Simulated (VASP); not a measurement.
# TiB (P6_3/mmc) in VASP: further runs, part 2 of 2

VASP 6.6.1. The steps go on from the part before.

### Step 3. Relaxation of cell and atoms, PBE

This run uses another cell than the first one, of 7.44 Å³/atom.

The input, INCAR:

```
SYSTEM = TiB
PREC     = Accurate       ! precision mode
ENCUT    = 500            ! plane-wave cutoff, eV
EDIFF    = 1E-7           ! SCF threshold, eV
ISMEAR   = -1             ! smearing method
SIGMA    = 0.05           ! smearing width, eV
LREAL    = .False.        ! projectors in reciprocal space
LASPH    = .True.         ! aspherical terms in the spheres
NELM     = 120            ! most SCF steps
ALGO     = Normal         ! electronic algorithm
ISIF     = 3              ! what is computed and relaxed
LWAVE    = .False.        ! write WAVECAR
LCHARG   = .False.        ! write CHGCAR
GGA      = PE             ! functional
IBRION   = 2              ! ionic algorithm
NSW      = 80             ! ionic steps
EDIFFG   = -0.03          ! ionic threshold
GGA_COMPAT= .False.      
NELMIN   = 4
```

The input, KPOINTS:

```
Automatic mesh
0
Gamma
  8 8 5
  0 0 0
```

The input, POSCAR:

```
TiB
1.0
    2.7800000000      0.0000000000      0.0000000000
   -1.3900000000      2.4075506225      0.0000000000
    0.0000000000      0.0000000000      4.4480000000
Ti B
2 2
Direct
    0.0000000000      0.0000000000      0.0000000000
    0.0000000000      0.0000000000      0.5000000000
    0.3333333333      0.6666666667      0.2500000000
    0.6666666667      0.3333333333      0.7500000000
```

Potentials or basis: VASP PAW PBE potentials, release 64 (Ti_sv, B).

Started as:

```
cat potpaw_PBE.64/Ti_sv/POTCAR potpaw_PBE.64/B/POTCAR > POTCAR
mpirun -np 1 vasp_std > vasp.out
```

OUTCAR:

```text
SYSTEM = TiB
   PREC = Accurate
   ENCUT = 500
   EDIFF = 1E-7
   ISMEAR = -1
   LREAL = .False.
   LASPH = .True.
   NELM = 120
   ISIF = 3
   GGA = PE
   IBRION = 2
   NSW = 80
   EDIFFG = -0.03
   NELMIN = 4

 ion  position               nearest neighbor table
   1  0.000  0.000  0.000-   3 1.95   4 1.95   3 1.95   4 1.95   4 1.95   3 1.95   2 2.22   2 2.22

   2  0.000  0.000  0.500-   3 1.95   4 1.95   3 1.95   4 1.95   4 1.95   3 1.95   1 2.22   1 2.22

   3  0.333  0.667  0.250-   1 1.95   2 1.95   1 1.95   2 1.95   1 1.95   2 1.95
   4  0.667  0.333  0.750-   1 1.95   2 1.95   1 1.95   2 1.95   1 1.95   2 1.95

  LATTYP: Found a hexagonal cell.
 ALAT       =     2.7800000000
 C/A-ratio  =     1.6000000000

  Lattice vectors:

 A1 = (   2.7800000000,   0.0000000000,   0.0000000000)
 A2 = (  -1.3900000000,   2.4075506225,   0.0000000000)
 A3 = (   0.0000000000,   0.0000000000,   4.4480000000)

Analysis of symmetry for initial positions (statically):
=====================================================================
 Subroutine PRICEL returns:
 Original cell was already a primitive cell.

 Routine SETGRP: Setting up the symmetry group for a
 hexagonal supercell.

 Subroutine GETGRP returns: Found 24 space group operations
 (whereof 12 operations were pure point group operations)
 out of a pool of 24 trial point group operations.

The static configuration has the point symmetry D_3d.
 The point group associated with its full space group is D_6h.

Analysis of symmetry for dynamics (positions and initial velocities):
=====================================================================
 Subroutine PRICEL returns:
 Original cell was already a primitive cell.

 Routine SETGRP: Setting up the symmetry group for a
 hexagonal supercell.

 Subroutine GETGRP returns: Found 24 space group operations
 (whereof 12 operations were pure point group operations)
 out of a pool of 24 trial point group operations.

The dynamic configuration has the point symmetry D_3d.
 The point group associated with its full space group is D_6h.

 Subroutine INISYM returns: Found 24 space group operations
 (whereof 12 operations are pure point group operations),
[... 105 lines left out ...]
   NFREE  =      1    steps in history (QN), initial steepest desc. (CG)
   ISIF   =      3    stress and relaxation
   ISYM   =      2    0-nonsym 1-usesym 2-fastsym
   POTIM  = 0.5000    time-step for ionic-motion
   TEBEG  =    0.0;   TEEND  =   0.0 temperature during run
   PSTRESS=    0.0 pullay stress
   NELECT =      30.0000    total number of electrons
   NUPDOWN=      -1.0000    fix difference up-down
   EMIN   =  10.00;   EMAX   =-10.00  energy-range for DOS
   EFERMI =   0.00;   METHOD = LEGACY
   ISMEAR =    -1;   SIGMA  =   0.05  broadening in eV -4-tet -1-fermi 0-gaus
   EFERMI_NEDOS =   21; number of points for ismear=-14 and -15
   IALGO  =     38    algorithm
   IMIX   =      4    mixing-type and parameters
     AMIX     =   0.40;   BMIX     =  1.00
     AMIX_MAG =   1.60;   BMIX_MAG =  1.00
  volume/ion in A,a.u.               =       7.44        50.23
  Fermi-wavevector in a.u.,A,eV,Ry     =   1.641296  3.101600 36.652090  2.693853
  Thomas-Fermi vector in A             =   2.731790
   LORBIT       =      0    0 simple, 1 ext, 2 COOP (PROOUT), +10 PAW based schemes
   GGA     = PE    functional components
   LHFCALC =     F    Hartree Fock is set to
   AEXX    =    0.0000 exact exchange contribution
   IVDW    =     0    specifies the selected vdW correction
   LEPSILON=     F    determine dielectric tensor
   LRPA    =     F    only Hartree local field effects (RPA)
 conjugate gradient relaxation of ions
 non-spin polarized calculation
  energy-cutoff  :      500.00
  volume of cell :       29.77
 maximum number of plane-waves:       768
   NGX = 11   NGY = 11   NGZ = 17

--------------------------------------- Ionic step        1  -------------------------------------------

 number of electron      30.0000003 magnetization

 Free energy of the ion-electron system (eV)
  ---------------------------------------------------
  ext. energy  EPLUGINS =         0.00000000
  ---------------------------------------------------
  free energy    TOTEN  =       -20.43583703 eV

  energy without entropy =      -20.42747282  energy(sigma->0) =      -20.43165492

 E-fermi :  13.0174     XC(G=0): -14.1045

 val. band max:       13.0054850284   @ k =   0.3750  -0.0000   0.2000
 cond. band min:      13.0941099267   @ k =   0.1250   0.1250   0.0000
 fundamental gap:      0.0886248983
 Fermi energy:        13.0173927190
[... 1172 lines left out ...]
  FREE ENERGIE OF THE ION-ELECTRON SYSTEM (eV)
  ---------------------------------------------------
  free  energy   TOTEN  =       -28.5225342205 eV

  energy  without entropy=      -28.4986369574  energy(sigma->0) =      -28.51058559

[... ionic steps 4 to 8 ...]

--------------------------------------- Ionic step        9  -------------------------------------------

 number of electron      30.0000049 magnetization

------------------------ aborting loop because EDIFF is reached ----------------------------------------
[... 71 lines left out ...]
--------------------------------------- Ionic step       11  -------------------------------------------

 number of electron      30.0000047 magnetization

 Free energy of the ion-electron system (eV)
  ---------------------------------------------------
  ext. energy  EPLUGINS =         0.00000000
  ---------------------------------------------------
  free energy    TOTEN  =       -28.81129578 eV

  energy without entropy =      -28.78587694  energy(sigma->0) =      -28.79858636

 E-fermi :   6.9422     XC(G=0): -11.6640

 val. band max:        6.9318390097   @ k =   0.3750   0.1250   0.0000
 cond. band min:       6.9436077248   @ k =   0.3750  -0.0000   0.4000
 fundamental gap:      0.0117687151
 Fermi energy:         6.9422471337
[... 559 lines left out ...]
  FREE ENERGIE OF THE ION-ELECTRON SYSTEM (eV)
  ---------------------------------------------------
  free  energy   TOTEN  =       -28.8112957802 eV

  energy  without entropy=      -28.7858769423  energy(sigma->0) =      -28.79858636

 reached required accuracy - stopping structural energy minimisation
```

It took 3.2 min on 1 thread of Intel Xeon 8481C, shared host; peak memory 0.15 GiB.

Results:

- Free energy: -28.8113 eV
- Relaxed volume: 12.23 Å³/atom
- Relaxed cell: a = 3.099 Å, b = 3.099 Å, c = 5.882 Å, α = 90.00°, β = 90.00°, γ = 120.00°
- Space group after relaxing (to 0.1 Å): P6_3/mmc (No. 194)
- Energy gained by relaxing: 2093.9 meV/atom
- Ionic steps: 11
- Pressure after relaxing: 0.0 GPa
- Band gap on the k mesh: zero (bands 15 and 16 overlap by 2.12 eV)

Step by step:
```csv
step,energy change (eV),largest force (eV/Å),pressure (GPa),volume (Å³)
1,0.0000,0.0000,185.08,29.77
2,-3.1796,0.0000,-32.03,84.02
3,-8.0867,0.0000,-6.06,51.58
4,-8.1097,0.0000,-3.30,50.53
5,-8.1142,0.0000,-1.53,49.91
6,-8.3259,0.0000,-1.11,49.47
7,-8.3468,0.0000,0.40,48.68
8,-8.3750,0.0000,-0.41,49.03
9,-8.3752,0.0000,-0.48,49.07
10,-8.3753,0.0000,0.38,48.81
11,-8.3755,0.0000,0.01,48.92
```

Final structure:
```cif
data_structure
_symmetry_space_group_name_H-M 'P 1'
_symmetry_Int_Tables_number 1
_cell_length_a 3.0990
_cell_length_b 3.0990
_cell_length_c 5.8822
_cell_angle_alpha 90.000
_cell_angle_beta 90.000
_cell_angle_gamma 120.000
_cell_volume 48.92
loop_
_atom_site_label
_atom_site_type_symbol
_atom_site_fract_x
_atom_site_fract_y
_atom_site_fract_z
_atom_site_occupancy
Ti1 Ti 0.00000 0.00000 0.00000 1
Ti2 Ti 0.00000 0.00000 0.50000 1
B1 B 0.33333 0.66667 0.25000 1
B2 B 0.66667 0.33333 0.75000 1
```

Caveat: the volume moved by over 15 % at a fixed basis, so the end points are rough.
